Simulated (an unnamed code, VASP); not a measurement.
One calculation of AlRh2, two programs

```
Al Rh
1.0
     3.43894    0.00000    0.00000
    -1.71947    2.97821    0.00000
     0.00000    0.00000    3.61586
Al Rh
1 2
Direct
  0.00000 0.00000 0.00000
  0.33333 0.66667 0.50000
  0.66667 0.33333 0.50000
```

Change from the starting cell: species swapped into the NbB2 type (P6/mmm, No. 191).

Alike in both runs: task relaxation of cell and atoms; functional PBE; k mesh 6 × 6 × 6; occupations gaussian, width 0.1 eV; no spin polarisation.

|  | VASP | unnamed code |
| --- | --- | --- |
| version | VASP 6.6.1 | unnamed code |
| potentials or method | VASP PAW PBE potentials, release 64 (Al, Rh_pv), cutoff 600 eV | scalar-relativistic, plane waves, PAW |
| valence electrons in the cell | 33 | 37 |

```csv
,VASP,unnamed code,unnamed code less VASP
"gap on the k mesh at the Fermi level, each at its own relaxed structure (eV)",none,none,-
relaxed volume (Å³/atom),14.64,14.68,+0.038
relaxed cell length with the largest relative difference (Å),4.291,4.297,+0.0057
```

A gap of «none» marks a metal or a gap that the smearing closes. VASP's potentials hold 33 valence electrons a cell and the unnamed code's 37, so a difference there can come from the potentials and not from the codes.

Noted on VASP's run: the volume moved by over 15 %.

Time and hardware:

|  | VASP | unnamed code |
| --- | --- | --- |
| wall time | not given | 22 s |
| run on | 1 core | 1 thread |
| processor | Intel Xeon 6975P-C (Granite Rapids) | Arm Neoverse V1 |
| launch command | `mpirun -np 1 vasp_std > vasp.out` | `dft run input.yaml --threads 1 --pin off --max-ram 2560MiB --backend cpu --events-out ev --progress --plain --runs-dir out` |

Each run was timed once on a shared host, so it is rough. The unnamed code's time covers its whole relaxation, of 14 steps. The unnamed code was a development build.
